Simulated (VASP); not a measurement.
# B16CN16O in VASP: notebook, part 2 of 2

VASP 6.6.1. Earlier steps stand in the parts before.

**3. Single point, PBE+D3(BJ)**

Contents of INCAR:

```
  ALGO = Normal
  EDIFF = 1E-6
  ENCUT = 520
  GGA = PE
  GGA_COMPAT = F
  ISIF = 2
  ISMEAR = -1
  IVDW = 12
  LASPH = T
  LCHARG = F
  LREAL = Auto
  LWAVE = F
  NBANDS = 92
  NELM = 120
  NELMDL = -8
  PREC = Accurate
  SIGMA = 0.05
```

Contents of KPOINTS:

```
k-points
0
Gamma
  1 1 1
```

Contents of POSCAR:

```
B16CN16O
1.0
   10.0400000000      0.0000000000      0.0000000000
   -5.0200000000      8.6948950000      0.0000000000
    0.0000000000      0.0000000000     13.0000000000
B N C O
16 16 1 1
Direct
    0.0044932707      0.0043839517      0.0740015385
    0.0044827835      0.2544115829      0.0716727692
    0.0041343996      0.5042162096      0.0644176154
    0.0043004140      0.7542952503      0.0687050000
    0.2544548332      0.0043246066      0.0762965385
    0.2545129190      0.2544280293      0.0749526154
    0.2545032896      0.5043926350      0.0691878462
    0.2545659804      0.7544034747      0.0701369231
    0.5044210398      0.0042996494      0.0777476923
    0.5045186591      0.2544319397      0.0777819231
    0.5044589640      0.5044364538      0.0744714615
    0.5044040232      0.7543692017      0.0741707692
    0.7544658682      0.0043926925      0.0753536923
    0.7544531165      0.2544088226      0.0744723846
    0.7544491058      0.5044119567      0.0709815385
    0.7544317705      0.7543916287      0.0731186154
    0.1711575706      0.0877061770      0.0757653846
    0.1711630728      0.3377635958      0.0713965385
    0.1709926351      0.5876516048      0.0642526154
    0.1710307177      0.8375723916      0.0720706154
    0.4210899308      0.0876681087      0.0790158462
    0.4211470798      0.3377553150      0.0763857692
    0.4210333315      0.5877074996      0.0725386923
    0.4210002309      0.8376317368      0.0749116154
    0.6711574188      0.0877514910      0.0772078462
    0.6712162954      0.3378176505      0.0754643846
    0.6711385568      0.5877386673      0.0733828462
    0.6711109155      0.8377258150      0.0748330000
    0.9211737405      0.0877683974      0.0740423077
    0.9210923820      0.3377520948      0.0697160769
    0.9209187164      0.5876543650      0.0643404615
    0.9211475107      0.8377033880      0.0720376154
    0.1282698320      0.6352777118      0.2830189231
    0.0026380418      0.6037527768      0.2848432308
```

Potentials or basis: VASP PAW PBE potentials, release 64 (B, N, C, O).

The run is started by

```bash
cat potpaw_PBE.64/B/POTCAR potpaw_PBE.64/N/POTCAR potpaw_PBE.64/C/POTCAR potpaw_PBE.64/O/POTCAR > POTCAR
mpirun -np 1 vasp_gam > vasp.out
```

Wall time 6.3 min (1 thread of Intel Xeon (Emerald Rapids), shared host); peak memory 1.1 GiB.

It converged, with:

```
Free energy                : -298.6443 eV
Largest force              : 0.955 eV/Å
Band gap on the k mesh     : 4.66 eV
Dispersion energy per atom : -0.078 eV
```

Forces in eV/Å, atoms in the order of the input:
```
B   -0.002 -0.001  0.001
B   -0.002  0.000 -0.007
B    0.001 -0.003  0.000
B   -0.004 -0.001 -0.018
B   -0.001  0.004 -0.030
B   -0.003  0.000 -0.005
B   -0.002 -0.003  0.014
B    0.001  0.002 -0.033
B   -0.004  0.000 -0.032
B   -0.004  0.000 -0.030
B   -0.001 -0.004 -0.007
B   -0.003 -0.001 -0.009
B   -0.003  0.000  0.002
B   -0.003  0.002 -0.033
B   -0.001 -0.003 -0.015
B   -0.001 -0.004  0.004
N   -0.003 -0.003 -0.009
N   -0.001 -0.002  0.007
N    0.003  0.001  0.026
N    0.000 -0.001 -0.040
N   -0.001 -0.002 -0.030
N    0.000 -0.001 -0.011
N    0.001  0.000  0.000
N    0.000  0.002 -0.042
N   -0.001 -0.002 -0.015
N    0.000 -0.004 -0.036
N   -0.001  0.002 -0.018
N   -0.002 -0.002  0.001
N   -0.001 -0.002  0.003
N   -0.002 -0.001 -0.024
N    0.004  0.002  0.000
N   -0.001 -0.002 -0.005
C    0.902  0.253  0.182
O   -0.865 -0.225  0.209
```

Levels at points of the mesh, in eV from the valence-band top:
```
           k point  band 65  band 66  band 67  band 68  band 69  band 70  band 71  band 72  band 73  band 74
(0.00, 0.00, 0.00)    -0.21    -0.20    -0.01    -0.01     0.00     4.66     4.82     5.66     5.67     5.69
```

Caveat: the k points lie up to 0.72 Å⁻¹ apart; there is no dipole correction, which matters where the two faces differ.

**4. Single point, PBE+D3(BJ)**

Contents of INCAR:

```
ALGO = Normal
EDIFF = 1E-6
ENCUT = 520
GGA = PE
GGA_COMPAT = F
ISIF = 2
ISMEAR = -1
IVDW = 12
LASPH = T
LCHARG = T
LELF = T
LREAL = Auto
LVHAR = T
LWAVE = F
NBANDS = 92
NELM = 120
NELMDL = -8
PREC = Accurate
SIGMA = 0.05
```

KPOINTS is that of step 3.

Contents of POSCAR:

```
B16CN16O
1.0
   10.0400000000      0.0000000000      0.0000000000
   -5.0200000000      8.6948950000      0.0000000000
    0.0000000000      0.0000000000     13.0000000000
B N C O
16 16 1 1
Direct
    0.0023213776      0.0026341894      0.0730880000
   -0.0002932848      0.2508821556      0.0772249231
    0.0069811380      0.4978230329      0.1031020769
    0.0065783418      0.7594857672      0.0872423077
    0.2538072577      0.0048722843      0.0738173077
    0.2522549015      0.2524512372      0.0703323846
    0.2543719351      0.5000044279      0.0580223077
    0.2573892120      0.7549770296      0.0846123846
    0.5038333981      0.0035436886      0.0727940769
    0.5027270853      0.2526983937      0.0782412308
    0.5025182213      0.5030647294      0.0711357692
    0.5041744796      0.7548760508      0.0659890769
    0.7522329785      0.0025546024      0.0715856154
    0.7509863296      0.2521509460      0.0861570000
    0.7435276115      0.4998572151      0.1131173846
    0.7507790418      0.7508574859      0.0759623077
    0.1689731707      0.0864559031      0.0716719231
    0.1679650097      0.3362684656      0.0683562308
    0.1654998407      0.5858909165      0.0457364615
    0.1702352877      0.8383691810      0.0791145385
    0.4189663447      0.0861986257      0.0737199231
    0.4178731194      0.3360713384      0.0730176154
    0.4183362020      0.5866857507      0.0615230769
    0.4232732610      0.8385405459      0.0712036154
    0.6696846148      0.0862319786      0.0738090000
    0.6660904041      0.3334515253      0.0898879231
    0.6656611781      0.5859791291      0.0810090769
    0.6699445544      0.8359976745      0.0679440000
    0.9190620207      0.0851140813      0.0727913846
    0.9168973657      0.3313935361      0.0917883077
    0.9251480416      0.5900986728      0.1056943846
    0.9190256061      0.8356739213      0.0782070769
    0.1637609040      0.6056471067      0.1618982308
   -0.1605871360      0.5565315050      0.2055877692
```

The run is started by

```bash
cat potpaw_PBE.64/B/POTCAR potpaw_PBE.64/N/POTCAR potpaw_PBE.64/C/POTCAR potpaw_PBE.64/O/POTCAR > POTCAR
mpirun -np 1 vasp_gam > vasp.out
```

It took 6.7 min on 1 thread of Intel Xeon (Emerald Rapids), shared host; peak memory 1.1 GiB.

Results (log left out):

- Free energy: -290.4890 eV
- Largest force: 0.241 eV/Å
- Band gap on the k mesh: 0.61 eV
- Dispersion energy per atom: -0.079 eV

Forces on the atoms (eV/Å):
```
B    0.004 -0.003 -0.006
B    0.030  0.001 -0.002
B   -0.041 -0.021  0.007
B   -0.009 -0.007 -0.004
B    0.000  0.010  0.000
B    0.001  0.014  0.002
B    0.024  0.003 -0.015
B    0.015  0.017 -0.016
B   -0.007 -0.012 -0.011
B   -0.020  0.015  0.005
B   -0.002 -0.003 -0.012
B   -0.015 -0.009 -0.001
B   -0.003 -0.005  0.000
B   -0.010 -0.003  0.009
B   -0.080 -0.045 -0.105
B    0.006 -0.025  0.006
N   -0.011 -0.014 -0.002
N   -0.007 -0.019  0.003
N    0.011 -0.004 -0.078
N    0.012 -0.008  0.006
N    0.003  0.000  0.000
N    0.002 -0.016  0.001
N   -0.005  0.006  0.002
N   -0.008  0.005  0.003
N    0.011  0.012 -0.001
N    0.011 -0.005 -0.004
N    0.006  0.012  0.002
N    0.003  0.012  0.002
N   -0.009  0.002 -0.002
N    0.008  0.014 -0.004
N    0.082  0.037 -0.128
N    0.018  0.013  0.000
C   -0.009  0.013  0.101
O   -0.010  0.013  0.240
```

Levels at points of the mesh, in eV from the valence-band top:
| k point | band 66 | band 67 | band 68 | band 69 | band 70 | band 71 | band 72 | band 73 |
| --- | --- | --- | --- | --- | --- | --- | --- | --- |
| (0.00, 0.00, 0.00) | -1.45 | -1.04 | -0.82 | 0.00 | 0.61 | 3.62 | 4.25 | 4.44 |

Caveat: the k points lie up to 0.72 Å⁻¹ apart; there is no dipole correction, which matters where the two faces differ.

**5. Summary**

```csv
cell,gap on the mesh (eV),largest force (eV/Å)
"as given, atomic positions A",4.63,0.94
"as given, atomic positions B",4.66,0.95
"as given, atomic positions C",0.61,0.24
```

Alike in all rows: task single point; level PBE+D3(BJ); potentials or basis VASP PAW PBE potentials, release 64 (B, N, C, O); no spin polarisation; k mesh 1 × 1 × 1; cutoff (eV) 520; smearing fermi-dirac 0.05 eV.

Caveats: all runs use coarse meshes; there is no dipole correction, which matters where the two faces differ.

Total energies depend on the potentials used, so only differences within one code and one set of settings carry meaning.
